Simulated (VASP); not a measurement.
Set up this calculation in VASP 6.6.1, as the native input.

* Task: single point
* Functional: RPBE
* Potentials or basis: VASP PAW PBE potentials, release 64 (Zn, O, C, H)
* Cutoff: 520 eV
* k mesh: 1 × 1 × 1
* Occupations: gaussian, width 0.03 eV
* Spin: no spin polarisation
* Dipole correction: no
* Further INCAR settings: LREAL = Auto; ALGO = Normal; EDIFF = 1e-06; NBANDS = 377; NELMDL = -8

The structure of Zn36H2CO38 lies in POSCAR:

```
Zn36H2CO38
1.0
    9.7500000000      0.0000000000      0.0000000000
    0.0000000000     10.4140000000      0.0000000000
    0.0000000000      0.0000000000     22.0673593120
Zn O C H
36 38 1 2
Direct
    0.1666666700      0.0000000000      0.1132895000
    0.0000000000      0.2500000000      0.1558045100
   -0.0012697900      0.0018118500      0.2424991200
    0.1661649100      0.2548094600      0.2822496700
    0.1592432700      0.0029735400      0.3704207300
    0.0003606000      0.2713315500      0.3989396900
    0.1666666700      0.5000000000      0.1132895000
    0.0000000000      0.7500000000      0.1558045100
   -0.0005611300      0.5041294500      0.2424563600
    0.1689304200      0.7530261800      0.2839045700
    0.1645328300      0.5061794800      0.3729792500
    0.0015213600      0.7696313500      0.4009575900
    0.5000000000      0.0000000000      0.1132895000
    0.3333333300      0.2500000000      0.1558045100
    0.3333362600      0.0038861100      0.2415099300
    0.5005767500      0.2547270300      0.2822193200
    0.5075723800      0.0027595600      0.3702949600
    0.3334712900      0.2772188100      0.3974765700
    0.5000000000      0.5000000000      0.1132895000
    0.3333333300      0.7500000000      0.1558045100
    0.3333663000      0.5030743700      0.2423552300
    0.4979585700      0.7529887100      0.2837609200
    0.5023099100      0.5062529600      0.3729140600
    0.3334129200      0.7396190200      0.4178166600
    0.8333333300      0.0000000000      0.1132895000
    0.6666666700      0.2500000000      0.1558045100
    0.6681246600      0.0018376200      0.2424825100
    0.8334063400      0.2543390500      0.2827491700
    0.8334468500      0.0017860900      0.3759956500
    0.6663784700      0.2710356900      0.3989270300
    0.8333333300      0.5000000000      0.1132895000
    0.6666666700      0.7500000000      0.1558045100
    0.6673041900      0.5040541600      0.2424591000
    0.8333356000      0.7534113500      0.2836186700
    0.8332774000      0.5037604600      0.3747468500
    0.6648190300      0.7696954200      0.4011307200
    0.1666666700      0.1885000000      0.1132895000
    0.0000000000      0.4385000000      0.1558045100
   -0.0000973500      0.1914882600      0.2431981200
    0.1663899600      0.4442166800      0.2843831600
    0.1684032700      0.1923666100      0.3708393900
    0.0006288900      0.4472548100      0.4127923700
    0.1666666700      0.6885000000      0.1132895000
    0.0000000000      0.9385000000      0.1558045100
    0.0005893400      0.6937326600      0.2435467400
    0.1678117200      0.9442048800      0.2844330800
    0.1689061400      0.6967183500      0.3706272300
    0.0014895400      0.9469511300      0.4145616400
    0.5000000000      0.1885000000      0.1132895000
    0.3333333300      0.4385000000      0.1558045100
    0.3333315000      0.1929094800      0.2431938100
    0.5003327300      0.4441011300      0.2843266300
    0.4983283800      0.1921899400      0.3707848900
    0.3334388600      0.4526509400      0.4120551400
    0.5000000000      0.6885000000      0.1132895000
    0.3333333300      0.9385000000      0.1558045100
    0.3333214900      0.6923143900      0.2425477900
    0.4989721000      0.9441932700      0.2843060400
    0.4981337100      0.6965875600      0.3702846100
    0.3334134400      0.9428209700      0.4112547100
    0.8333333300      0.1885000000      0.1132895000
    0.6666666700      0.4385000000      0.1558045100
    0.6669155600      0.1914986300      0.2431965900
    0.8333927400      0.4442605000      0.2849140700
    0.8334674600      0.1922205500      0.3707727700
    0.6660565300      0.4469573700      0.4127513700
    0.8333333300      0.6885000000      0.1132895000
    0.6666666700      0.9385000000      0.1558045100
    0.6663224900      0.6936362700      0.2434472700
    0.8334136900      0.9438198900      0.2859468400
    0.8332233700      0.6943060800      0.3719566600
    0.6653643800      0.9471018600      0.4145053800
    0.3400904200      0.7482416300      0.5036566800
    0.3471760500      0.6498997800      0.5940431600
    0.3424951400      0.6459566500      0.5388860800
    0.3400075300      0.5521223800      0.5141559600
    0.3341273700      0.9600570400      0.4546848200
```

One way to write it, as run:

INCAR

```
ALGO = Normal
EDIFF = 1E-6
ENCUT = 520
GGA = RP
GGA_COMPAT = False
ISIF = 2
ISMEAR = 0
LASPH = True
LCHARG = True
LELF = True
LREAL = Auto
LVHAR = True
LWAVE = False
NBANDS = 377
NCORE = 4
NELM = 120
NELMDL = -8
PREC = Accurate
SIGMA = 0.03
```

KPOINTS

```
k-points
0
Gamma
  1 1 1
```

Potentials or basis: VASP PAW PBE potentials, release 64 (Zn, O, C, H).

Launch:

```console
$ cat potpaw_PBE.64/Zn/POTCAR potpaw_PBE.64/O/POTCAR potpaw_PBE.64/C/POTCAR potpaw_PBE.64/H/POTCAR > POTCAR
$ mpirun -np 4 vasp_gam > vasp.out
```

It gave:

| Property | Result |
| --- | --- |
| Largest force | 1.296 eV/Å |

Caveat: the k points lie up to 0.64 Å⁻¹ apart; there is no dipole correction, which matters where the two faces differ; the PAW data sets were made with another functional, which shifts forces and pressure a little.

Wall time 13 min on 4 MPI ranks on Intel(R) Xeon(R) Platinum 8375C CPU @ 2.90GHz (Ice Lake) (shared host), peak memory 0.66 GiB a rank.
